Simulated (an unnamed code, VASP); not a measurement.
## Cs: VASP beside the unnamed code

File POSCAR:

```
Cs
1.0
    5.5659085693      0.0000000000      0.0000000000
   -2.7829542847      4.8202182162      0.0000000000
    0.0000000000      0.0000000000     18.5215751700
Cs
4
Direct
    0.0000000000      0.0000000000      0.0000000000
    0.3333333300      0.6666666700      0.2500000000
    0.0000000000      0.0000000000      0.5000000000
    0.6666666700      0.3333333300      0.7500000000
```

The input INCAR.step1:

```
SYSTEM = Cs
ALGO = Normal
EDIFF = 1E-5
EDIFFG = -0.005
ENCUT = 550
GGA = PE
GGA_COMPAT = .False.
IBRION = 2
ISIF = 3
ISMEAR = 0
KPAR = 4
LASPH = .True.
LCHARG = .False.
LREAL = .False.
LWAVE = .True.
NELM = 120
NELMIN = 4
NSW = 100
PREC = Accurate
SIGMA = 0.1
```

INCAR.step2

```
SYSTEM = Cs
ALGO = Normal
EDIFF = 1E-7
EDIFFG = -0.005
ENCUT = 550
GGA_COMPAT = .False.
IBRION = 2
ISIF = 3
ISMEAR = 0
ISTART = 1
KPAR = 4
LASPH = .True.
LCHARG = .False.
LMIXTAU = .True.
LREAL = .False.
LWAVE = .False.
METAGGA = R2SCAN
NELM = 120
NELMIN = 4
NSW = 100
PREC = Accurate
SIGMA = 0.1
```

KPOINTS

```
k-points
0
Gamma
  9 9 4
  0 0 0
```

Input for the unnamed code:

```yaml
crystal:
  lattice:
    - [5.5659085693, 0.0, 0.0]
    - [-2.7829542847, 4.8202182162, 0.0]
    - [0.0, 0.0, 18.52157517]
  atoms:
    - { symbol: Cs, position: [0.0, 0.0, 0.0] }
    - { symbol: Cs, position: [0.33333333, 0.66666667, 0.25] }
    - { symbol: Cs, position: [0.0, 0.0, 0.5] }
    - { symbol: Cs, position: [0.66666667, 0.33333333, 0.75] }
basis:
  ecutwfc: 500
kpoints:
  mp_grid: { grid: [9, 9, 4] }
hamiltonian:
  xc: r2scan
scf:
  occupations: { method: gaussian, width: 0.1 }
output:
  forces: true
  stress: true
  eigenvalues: true
relax:
  adjacent_minimum: "off"
  f_tol: 0.005
  max_steps: 80
  cell: { stress_tol: 0.05 }
```

Alike in both runs: task relaxation of cell and atoms; functional r2SCAN; k mesh 9 × 9 × 4; occupations gaussian, width 0.1 eV; no spin polarisation.

|  | VASP | unnamed code |
| --- | --- | --- |
| version | VASP 6.6.1 | unnamed code |
| potentials or method | VASP PAW PBE potentials, release 64 (Cs_sv) | scalar-relativistic, plane waves, PAW |
| plane-wave cutoff (eV) | 550 | 500 |
| valence electrons in the cell | 36 | 36 |

```csv
,VASP,unnamed code,unnamed code less VASP
"gap on the k mesh at the Fermi level, each at its own relaxed structure (eV)",none,none,-
relaxed volume (Å³/atom),123.69,124.23,+0.536
relaxed length of the cell vector where the two differ most in proportion (Å),18.438,18.522,+0.0840
```

VASP's potentials were made for PBE, not for r2SCAN. A gap of «none» marks a metal or a gap that the smearing closes.

Spin-orbit coupling is off throughout.

Cost of the runs:

|  | VASP | unnamed code |
| --- | --- | --- |
| wall time | not given | 131 s |
| run on | 4 cores (one MPI rank each) | 1 thread |
| processor | AMD EPYC 7R13 (Zen 3) | Arm Neoverse V2 |
| launch command | `mpirun -np 4 vasp_std > vasp.out` | `dft run input.yaml --threads 1 --pin off --max-ram 2560MiB --backend cpu --events-out ev --progress --plain --runs-dir out` |

Each time is that of a single run on a shared host, so it is rough. The unnamed code's time covers its whole relaxation, of 2 steps. The unnamed code was a development build. These times show the scale of the cost.
